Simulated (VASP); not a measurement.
# SiGe5 (P3m1) in VASP: further runs

The runs below take SiGe5 through single point, with PBE, r2SCAN.

Everything below comes from runs of VASP 6.6.1. Logs are shortened: lines on timing, memory, paths and dates and some standing lists are left out, and cuts for length are marked.

## (1) The cell of the first run

The structure is trigonal, space group P3m1 (No. 156). The conventional cell has a = 4.034 Å, b = 4.034 Å, c = 9.881 Å, α = 90.00°, β = 90.00°, γ = 120.00°. Si (site symmetry 3m) has 4 Ge at 2.43 to 2.46 Å within 3.2 Å. Within 3.3 Å of Ge (site symmetry 3m) lie 4 Ge at 2.48 to 2.50 Å. Within 3.3 Å of Ge (site symmetry 3m) lie 4 Ge at 2.48 to 2.49 Å. Ge (site symmetry 3m) has 3 Si at 2.46 Å and 1 Ge at 2.50 Å within 3.2 Å. Ge (site symmetry 3m) has 4 Ge at 2.48 to 2.49 Å within 3.3 Å. Within 3.2 Å of Ge (site symmetry 3m) lie 1 Si at 2.43 Å and 3 Ge at 2.48 Å.

## (2) Single point, PBE

Contents of INCAR:

```
SYSTEM = SiGe5
ALGO     = Normal         ! electronic algorithm
EDIFF    = 1E-7           ! SCF threshold, eV
ENCUT    = 520            ! plane-wave cutoff, eV
GGA      = PE             ! functional
ISIF     = 2              ! what is computed and relaxed
ISMEAR   = -1             ! smearing method
LASPH    = .TRUE.         ! aspherical terms in the spheres
LCHARG   = .FALSE.        ! write CHGCAR
LREAL    = .FALSE.        ! projectors in reciprocal space
LWAVE    = .FALSE.        ! write WAVECAR
NBANDS   = 46             ! bands
NELM     = 60             ! most SCF steps
PREC     = Accurate       ! precision mode
SIGMA    = 0.02           ! smearing width, eV
```

Contents of KPOINTS:

```
k-points
0
G
  12 12 4
  0 0 0
```

Contents of POSCAR:

```
SiGe5
1.0
    4.0337014302      0.0000000000      0.0000000000
   -2.0168507151      3.4932879098      0.0000000000
    0.0000000000      0.0000000000      9.8813366915
Si Ge
1 5
Direct
    0.0000000000      0.0000000000      0.0001388540
    0.6666666667      0.3333333333      0.6685092885
    0.3333333333      0.6666666667      0.3313839637
    0.6666666667      0.3333333333      0.9211499590
    0.3333333333      0.6666666667      0.5831655750
    0.0000000000      0.0000000000      0.2456523599
```

Potentials or basis: VASP PAW PBE potentials, release 64 (Si, Ge_d).

Command:

```
> cat potpaw_PBE.64/Si/POTCAR potpaw_PBE.64/Ge_d/POTCAR > POTCAR
> mpirun -np 1 vasp_std > vasp.out
```

OUTCAR:

```text
SYSTEM = SiGe5
   EDIFF = 1E-7
   ENCUT = 520
   GGA = PE
   ISIF = 2
   ISMEAR = -1
   LASPH = .TRUE.
   LREAL = .FALSE.
   NELM = 60
   PREC = Accurate

 ion  position               nearest neighbor table
   1  0.000  0.000  0.000-   6 2.43   4 2.46   4 2.46   4 2.46
   2  0.667  0.333  0.669-   5 2.48   5 2.48   5 2.48   4 2.50
   3  0.333  0.667  0.331-   6 2.48   6 2.48   6 2.48   5 2.49
   4  0.667  0.333  0.921-   1 2.46   1 2.46   1 2.46   2 2.50
   5  0.333  0.667  0.583-   2 2.48   2 2.48   2 2.48   3 2.49
   6  0.000  0.000  0.246-   1 2.43   3 2.48   3 2.48   3 2.48

  LATTYP: Found a hexagonal cell.
 ALAT       =     4.0337014302
 C/A-ratio  =     2.4496946198

  Lattice vectors:

 A1 = (   4.0337014302,   0.0000000000,   0.0000000000)
 A2 = (  -2.0168507151,   3.4932879098,   0.0000000000)
 A3 = (   0.0000000000,   0.0000000000,   9.8813366915)

Analysis of symmetry for initial positions (statically):
=====================================================================
 Subroutine PRICEL returns:
 Original cell was already a primitive cell.

 Routine SETGRP: Setting up the symmetry group for a
 hexagonal supercell.

 Subroutine GETGRP returns: Found  6 space group operations
 (whereof  6 operations were pure point group operations)
 out of a pool of 24 trial point group operations.

The static configuration has the point symmetry C_3v.

Analysis of symmetry for dynamics (positions and initial velocities):
=====================================================================
 Subroutine PRICEL returns:
 Original cell was already a primitive cell.

 Routine SETGRP: Setting up the symmetry group for a
 hexagonal supercell.

 Subroutine GETGRP returns: Found  6 space group operations
 (whereof  6 operations were pure point group operations)
 out of a pool of 24 trial point group operations.

The dynamic configuration has the point symmetry C_3v.

 Subroutine INISYM returns: Found  6 space group operations
 (whereof  6 operations are pure point group operations),
 and found     1 'primitive' translations

----------------------------------------------------------------------------------------

                                     Primitive cell

  volume of cell :     139.2367

  direct lattice vectors                    reciprocal lattice vectors
[... 91 lines left out ...]
   LSORBIT =      F    spin-orbit coupling
   LASPH  =      T    aspherical Exc in radial PAW
   ENCUT  =  520.0 eV  38.22 Ry    6.18 a.u.   7.50  7.50 18.37*2*pi/ulx,y,z
   NELM   =     60;   NELMIN=  2; NELMDL= -5     # of ELM steps
   EDIFF  = 0.1E-06   stopping-criterion for ELM
   LREAL  =      F    real-space projection
   EDIFFG = 0.1E-05   stopping-criterion for IOM
   NSW    =      0    number of steps for IOM
   IBRION =     -1    ionic relax: 0-MD 1-quasi-New 2-CG
   NFREE  =      0    steps in history (QN), initial steepest desc. (CG)
   ISIF   =      2    stress and relaxation
   ISYM   =      2    0-nonsym 1-usesym 2-fastsym
   POTIM  = 0.5000    time-step for ionic-motion
   TEBEG  =    0.0;   TEEND  =   0.0 temperature during run
   PSTRESS=    0.0 pullay stress
   NELECT =      74.0000    total number of electrons
   NUPDOWN=      -1.0000    fix difference up-down
   EMIN   =  10.00;   EMAX   =-10.00  energy-range for DOS
   EFERMI =   0.00;   METHOD = LEGACY
   ISMEAR =    -1;   SIGMA  =   0.02  broadening in eV -4-tet -1-fermi 0-gaus
   EFERMI_NEDOS =   21; number of points for ismear=-14 and -15
   IALGO  =     38    algorithm
   IMIX   =      4    mixing-type and parameters
     AMIX     =   0.40;   BMIX     =  1.00
     AMIX_MAG =   1.60;   BMIX_MAG =  1.00
  volume/ion in A,a.u.               =      23.21       156.60
  Fermi-wavevector in a.u.,A,eV,Ry     =   1.326073  2.505915 23.925435  1.758470
  Thomas-Fermi vector in A             =   2.455487
   LORBIT       =      0    0 simple, 1 ext, 2 COOP (PROOUT), +10 PAW based schemes
   GGA     = PE    functional components
   LHFCALC =     F    Hartree Fock is set to
   AEXX    =    0.0000 exact exchange contribution
   IVDW    =     0    specifies the selected vdW correction
   LEPSILON=     F    determine dielectric tensor
   LRPA    =     F    only Hartree local field effects (RPA)
 non-spin polarized calculation
  energy-cutoff  :      520.00
  volume of cell :      139.24
 maximum number of plane-waves:      3787
 NGX is ok and might be reduce to    30
   NGX = 15   NGY = 15   NGZ = 37

 number of electron      74.0000018 magnetization

 Free energy of the ion-electron system (eV)
  ---------------------------------------------------
  ext. energy  EPLUGINS =         0.00000000
  ---------------------------------------------------
  free energy    TOTEN  =       -27.93995059 eV

  energy without entropy =      -27.93984500  energy(sigma->0) =      -27.93989780

 E-fermi :   4.7552     XC(G=0):  -9.6473

 val. band max:        4.7193567469   @ k =   0.0000   0.0000   0.0000
 cond. band min:       4.7722711042   @ k =   0.0000   0.0000   0.0000
 fundamental gap:      0.0529143574
 Fermi energy:         4.7552261022

 k-point     1 :       0.0000    0.0000    0.0000
  band No.  band energies     occupation
      1     -19.9881      2.00000
      2     -19.9881      2.00000
      3     -19.9714      2.00000
      4     -19.9662      2.00000
      5     -19.9662      2.00000
      6     -19.9583      2.00000
[... 1165 lines left out ...]
     45       8.9931      0.00000
     46       9.0822      0.00000

 [... further k-points ...]
[... 5 lines left out ...]
  --------------------------------------------------------------------------------------
  -------------------------------------------------------------------------------------
  Total       -0.0623854     -0.0623854     -0.0532084      0.0000000      0.0000000     -0.0000000
  in kB       -0.7178602     -0.7178602     -0.6122617      0.0000000      0.0000000     -0.0000000
  external PRESSURE =      -0.6826607 kB  Pullay stress =       0.0000000 kB

 VOLUME and BASIS-vectors are now :
 -----------------------------------------------------------------------------
  energy-cutoff  :      520.00
  volume of cell :      139.24
      direct lattice vectors                 reciprocal lattice vectors
     4.033701430  0.000000000  0.000000000     0.247911259  0.143131632  0.000000000
    -2.016850715  3.493287910  0.000000000     0.000000000  0.286263264  0.000000000
     0.000000000  0.000000000  9.881336691     0.000000000  0.000000000  0.101200883

 POSITION                                       TOTAL-FORCE (eV/Angst)
 -----------------------------------------------------------------------------------
      0.00000      0.00000      0.00137         0.000000     -0.000000      0.000997
      2.01685      1.16443      6.60577         0.000000     -0.000000     -0.000061
     -0.00000      2.32886      3.27452        -0.000000      0.000000     -0.000169
      2.01685      1.16443      9.10219        -0.000000      0.000000      0.003073
     -0.00000      2.32886      5.76246         0.000000      0.000000      0.000254
      0.00000      0.00000      2.42737        -0.000000      0.000000     -0.004094
 -----------------------------------------------------------------------------------
    total drift:                                0.000001     -0.000000     -0.001316

  FREE ENERGIE OF THE ION-ELECTRON SYSTEM (eV)
  ---------------------------------------------------
  free  energy   TOTEN  =       -27.9399505932 eV

  energy  without entropy=      -27.9398450050  energy(sigma->0) =      -27.93989780
```

It took 4.8 min on 1 thread of Intel Xeon 6975P-C (Granite Rapids), shared host; peak memory 0.45 GiB.

What came out:

```
Free energy            : -27.9400 eV
Pressure               : -0.1 GPa
Largest force          : 0.004 eV/Å
Band gap on the k mesh : 0.05 eV, direct
```

Forces on the atoms (eV/Å):
```
Si   0.000  0.000  0.001
Ge   0.000  0.000  0.000
Ge   0.000  0.000  0.000
Ge   0.000  0.000  0.003
Ge   0.000  0.000  0.000
Ge   0.000  0.000 -0.004
```

## (3) Single point, r2SCAN

This run uses another cell than the first one, of 22.29 Å³/atom, 0.961 times its volume.

Contents of POSCAR:

```
SiGe5
1.0
    3.9843511560      0.0000000000      0.0000000000
   -1.9921755780      3.4505493187      0.0000000000
    0.0000000000      0.0000000000      9.7298408276
Si Ge
1 5
Direct
    0.0000000000      0.0000000000     -0.0000870755
    0.6666666667      0.3333333333      0.6680961541
    0.3333333333      0.6666666667      0.3315520194
    0.6666666667      0.3333333333      0.9207788613
    0.3333333333      0.6666666667      0.5833344106
    0.0000000000      0.0000000000      0.2463256302
```

Contents of INCAR.step1:

```
SYSTEM = SiGe5
  ALGO = Normal
  EDIFF = 1E-4
  ENCUT = 520
  GGA = PE
  ISMEAR = -1
  LASPH = .True.
  LCHARG = .False.
  LREAL = .False.
  LWAVE = .True.
  NBANDS = 46
  NELM = 80
  PREC = Accurate
  SIGMA = 0.02
```

Contents of INCAR.step2:

```
SYSTEM = SiGe5
  ALGO = Normal
  EDIFF = 1E-6
  ENCUT = 520
  ISIF = 2
  ISMEAR = -1
  ISTART = 1
  LASPH = .True.
  LCHARG = .True.
  LELF = .True.
  LMIXTAU = .True.
  LREAL = .False.
  LVHAR = .True.
  LWAVE = .False.
  METAGGA = R2SCAN
  NBANDS = 46
  NELM = 80
  PREC = Accurate
  SIGMA = 0.02
```

Contents of KPOINTS:

```
k-points
0
Gamma
  6 6 2
  0 0 0
```

Potentials or basis: VASP PAW PBE potentials, release 64 (Si, Ge_d).

Command:

```
> cat potpaw_PBE.64/Si/POTCAR potpaw_PBE.64/Ge_d/POTCAR > POTCAR
> cp INCAR.step1 INCAR
> mpirun -np 1 vasp_std > vasp.out
> cp INCAR.step2 INCAR
> mpirun -np 1 vasp_std > vasp.out
```

OUTCAR:

```text
SYSTEM = SiGe5
   EDIFF = 1E-6
   ENCUT = 520
   ISIF = 2
   ISMEAR = -1
   ISTART = 1
   LASPH = .True.
   LREAL = .False.
   METAGGA = R2SCAN
   NELM = 80
   PREC = Accurate

 ion  position               nearest neighbor table
   1  0.000  0.000  1.000-   6 2.40   4 2.43   4 2.43   4 2.43
   2  0.667  0.333  0.668-   5 2.44   5 2.44   5 2.44   4 2.46
   3  0.333  0.667  0.332-   6 2.45   6 2.45   6 2.45   5 2.45
   4  0.667  0.333  0.921-   1 2.43   1 2.43   1 2.43   2 2.46
   5  0.333  0.667  0.583-   2 2.44   2 2.44   2 2.44   3 2.45
   6  0.000  0.000  0.246-   1 2.40   3 2.45   3 2.45   3 2.45

  LATTYP: Found a hexagonal cell.
 ALAT       =     3.9843511560
 C/A-ratio  =     2.4420138805

  Lattice vectors:

 A1 = (   3.9843511560,   0.0000000000,   0.0000000000)
 A2 = (  -1.9921755780,   3.4505493187,   0.0000000000)
 A3 = (   0.0000000000,   0.0000000000,   9.7298408276)

Analysis of symmetry for initial positions (statically):
=====================================================================
 Subroutine PRICEL returns:
 Original cell was already a primitive cell.

 Routine SETGRP: Setting up the symmetry group for a
 hexagonal supercell.

 Subroutine GETGRP returns: Found  6 space group operations
 (whereof  6 operations were pure point group operations)
 out of a pool of 24 trial point group operations.

The static configuration has the point symmetry C_3v.

Analysis of symmetry for dynamics (positions and initial velocities):
=====================================================================
 Subroutine PRICEL returns:
 Original cell was already a primitive cell.

 Routine SETGRP: Setting up the symmetry group for a
 hexagonal supercell.

[... 116 lines left out ...]
   ISMEAR =    -1;   SIGMA  =   0.02  broadening in eV -4-tet -1-fermi 0-gaus
   EFERMI_NEDOS =   21; number of points for ismear=-14 and -15
   IALGO  =     38    algorithm
   IMIX   =      4    mixing-type and parameters
     AMIX     =   0.40;   BMIX     =  1.00
     AMIX_MAG =   1.60;   BMIX_MAG =  1.00
  volume/ion in A,a.u.               =      22.29       150.45
  Fermi-wavevector in a.u.,A,eV,Ry     =   1.343904  2.539610 24.573178  1.806078
  Thomas-Fermi vector in A             =   2.471940
   LORBIT       =      0    0 simple, 1 ext, 2 COOP (PROOUT), +10 PAW based schemes
   METAGGA = R2SCAN    functional components
   LHFCALC =     F    Hartree Fock is set to
   AEXX    =    0.0000 exact exchange contribution
   IVDW    =     0    specifies the selected vdW correction
   LEPSILON=     F    determine dielectric tensor
   LRPA    =     F    only Hartree local field effects (RPA)
 non-spin polarized calculation
  energy-cutoff  :      520.00
  volume of cell :      133.77
 maximum number of plane-waves:      3622
 NGX is ok and might be reduce to    30
   NGX = 15   NGY = 15   NGZ = 37

 number of electron      74.0000073 magnetization

 Free energy of the ion-electron system (eV)
  ---------------------------------------------------
  ext. energy  EPLUGINS =         0.00000000
  ---------------------------------------------------
  free energy    TOTEN  =       -78.03316333 eV

  energy without entropy =      -78.03316332  energy(sigma->0) =      -78.03316332

 E-fermi :   5.2324     XC(G=0): -10.6545

 val. band max:        4.9176889183   @ k =   0.0000   0.0000   0.0000
 cond. band min:       5.5381632786   @ k =   0.0000   0.0000   0.5000
 fundamental gap:      0.6204743603
 Fermi energy:         5.2324264688

 k-point     1 :       0.0000    0.0000    0.0000
  band No.  band energies     occupation
      1     -20.5083      2.00000
      2     -20.5082      2.00000
      3     -20.4823      2.00000
      4     -20.4823      2.00000
      5     -20.4814      2.00000
      6     -20.4737      2.00000
[... 675 lines left out ...]
     45      11.2312      0.00000
     46      11.4087      0.00000

------------------------ aborting loop because EDIFF is reached ----------------------------------------

  FORCE on cell =-STRESS in cart. coord.  units (eV):
  Direction    XX          YY          ZZ          XY          YZ          ZX
  --------------------------------------------------------------------------------------
  -------------------------------------------------------------------------------------
  Total        0.0123622      0.0123622      0.0066547     -0.0000000      0.0000000     -0.0000000
  in kB        0.1480656      0.1480656      0.0797059     -0.0000000      0.0000000     -0.0000000
  external PRESSURE =       0.1252790 kB  Pullay stress =       0.0000000 kB

 VOLUME and BASIS-vectors are now :
 -----------------------------------------------------------------------------
  energy-cutoff  :      520.00
  volume of cell :      133.77
      direct lattice vectors                 reciprocal lattice vectors
     3.984351156  0.000000000  0.000000000     0.250981894  0.144904464  0.000000000
    -1.992175578  3.450549319  0.000000000     0.000000000  0.289808928  0.000000000
     0.000000000  0.000000000  9.729840828     0.000000000  0.000000000  0.102776604

 POSITION                                       TOTAL-FORCE (eV/Angst)
 -----------------------------------------------------------------------------------
      0.00000      0.00000      9.72899        -0.000000      0.000000      0.001673
      1.99218      1.15018      6.50047         0.000000     -0.000000      0.005996
     -0.00000      2.30037      3.22595         0.000000     -0.000000     -0.003427
      1.99218      1.15018      8.95903        -0.000000     -0.000000      0.009713
     -0.00000      2.30037      5.67575        -0.000000     -0.000000     -0.006482
      0.00000      0.00000      2.39671        -0.000000      0.000000     -0.007473
 -----------------------------------------------------------------------------------
    total drift:                               -0.000007      0.000004      0.005801

  FREE ENERGIE OF THE ION-ELECTRON SYSTEM (eV)
  ---------------------------------------------------
  free  energy   TOTEN  =       -78.0331633259 eV

  energy  without entropy=      -78.0331633186  energy(sigma->0) =      -78.03316332
```

Wall time 7.2 min (1 thread of Oxide Virtual Turin-like, shared host); peak memory 0.26 GiB.

Results:

```yaml
Free_energy: -78.0332 eV
Pressure: 0.0 GPa
Largest_force: 0.010 eV/Å
Band_gap_on_the_k_mesh: 0.62 eV, indirect (least direct gap 0.67 eV)
```

Forces on the atoms (eV/Å):
```
Si   0.000  0.000  0.002
Ge   0.000  0.000  0.006
Ge   0.000  0.000 -0.003
Ge   0.000  0.000  0.010
Ge   0.000  0.000 -0.006
Ge   0.000  0.000 -0.007
```

Caveat: the PAW data sets were made with another functional, which shifts forces and pressure a little.

(Part 1 of 2 ends here.)
